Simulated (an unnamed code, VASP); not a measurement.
# One calculation of TaH, two programs

```
Ta H
1.0
     2.97200    0.00000    0.00000
     0.00000    2.97200    0.00000
     0.00000    0.00000    2.97200
Ta H
1 1
Direct
  0.50000 0.50000 0.50000
  0.00000 0.00000 0.00000
```

Change from the starting cell: species swapped into the TiPt type (Pm-3m, No. 221).

Alike in both runs: task relaxation of cell and atoms; functional PBE; k mesh 7 × 7 × 7; occupations gaussian, width 0.2 eV; no spin polarisation.

|  | VASP | unnamed code |
| --- | --- | --- |
| version | VASP 6.6.1 | unnamed code |
| potentials or method | VASP PAW PBE potentials, release 64 (Ta_pv, H), cutoff 500 eV | scalar-relativistic, plane waves, PAW |
| valence electrons in the cell | 12 | 14 |

```csv
,VASP,unnamed code,unnamed code less VASP
"gap on the k mesh at the Fermi level, each at its own relaxed structure (eV)",none,none,-
relaxed volume (Å³/atom),10.72,10.72,-0.002
relaxed cell length with the largest relative difference (Å),2.778,2.778,-0.0002
```

A gap of «none» marks a metal or a gap that the smearing closes. VASP's potentials hold 12 valence electrons a cell and the unnamed code's 14, so a difference there can come from the potentials and not from the codes.

Spin-orbit coupling is off throughout. Noted on VASP's run: the volume moved by over 15 %.

How long it took:

|  | VASP | unnamed code |
| --- | --- | --- |
| wall time | not given | 2.8 s |
| run on | 1 core | 1 thread |
| processor | Intel Xeon 6975P-C (Granite Rapids) | AMD EPYC 7R43 (Zen 3) |
| launch command | `mpirun -np 1 vasp_std > vasp.out` | `dft run input.yaml --threads 1 --pin off --max-ram 2560MiB --backend cpu --events-out ev --progress --plain --runs-dir out` |

Each time is that of a single run on a host shared with other jobs, which can slow it. The unnamed code's time covers its whole relaxation, of 5 steps. The unnamed code was a development build.
